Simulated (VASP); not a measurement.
Write the native input for VASP 6.6.1 that does the following.

```yaml
Task: single point
Functional: LDA
Potentials_or_basis: VASP PAW LDA potentials, release 64 (Sb, Pb_d)
Cutoff: 500 eV
k_mesh: 9 × 9 × 6
Occupations: gaussian, width 0.15 eV
Spin: no spin polarisation
Dipole_correction: no
Further_INCAR_settings: ALGO = Normal; EDIFF = 1e-06; NBANDS = 16
```

The structure of SbPb lies in POSCAR:

```
SbPb
1.0
    1.8233800863     -2.4331313981      0.0000000000
    1.8233800863      2.4331313981      0.0000000000
    0.0000000000      0.0000000000      5.0152481189
Sb Pb
1 1
Direct
    0.5000000000      0.5000000000      0.5000000000
    0.0000000000      0.0000000000      0.0000000000
```

One way to write it, as run:

INCAR

```
SYSTEM = SbPb
PREC     = Accurate       ! precision mode
ENCUT    = 500            ! plane-wave cutoff, eV
EDIFF    = 1E-6           ! SCF threshold, eV
ISMEAR   = 0              ! smearing method
SIGMA    = 0.15           ! smearing width, eV
LREAL    = .FALSE.        ! projectors in reciprocal space
LASPH    = .TRUE.         ! aspherical terms in the spheres
NELM     = 120            ! most SCF steps
ALGO     = Normal         ! electronic algorithm
ISIF     = 2              ! what is computed and relaxed
LWAVE    = .FALSE.        ! write WAVECAR
LCHARG   = .FALSE.        ! write CHGCAR
GGA      = CA             ! functional
NBANDS   = 16             ! bands
GGA_COMPAT= .FALSE.
```

KPOINTS

```
regular mesh
0
G
  9 9 6
  0 0 0
```

Potentials or basis: VASP PAW LDA potentials, release 64 (Sb, Pb_d).

Launch:

```console
$ cat potpaw_LDA.64/Sb/POTCAR potpaw_LDA.64/Pb_d/POTCAR > POTCAR
$ mpirun -np 1 vasp_std > vasp.out
```

It gave:

```json
{"Pressure": "20.3 GPa", "Band gap on the k mesh": "zero (an odd number of electrons rules out a gap without spin polarisation)"}
```

Caveat: the cell stands under pressure; spin-orbit coupling is left out, which moves the levels of the heavy elements; an odd number of electrons without spin polarisation forces a metal; a magnetic or distorted state may lie lower.

Run time: 15 s on 1 thread of Intel(R) Xeon(R) 6975P-C (Granite Rapids), on a shared host, peak memory 0.19 GiB.
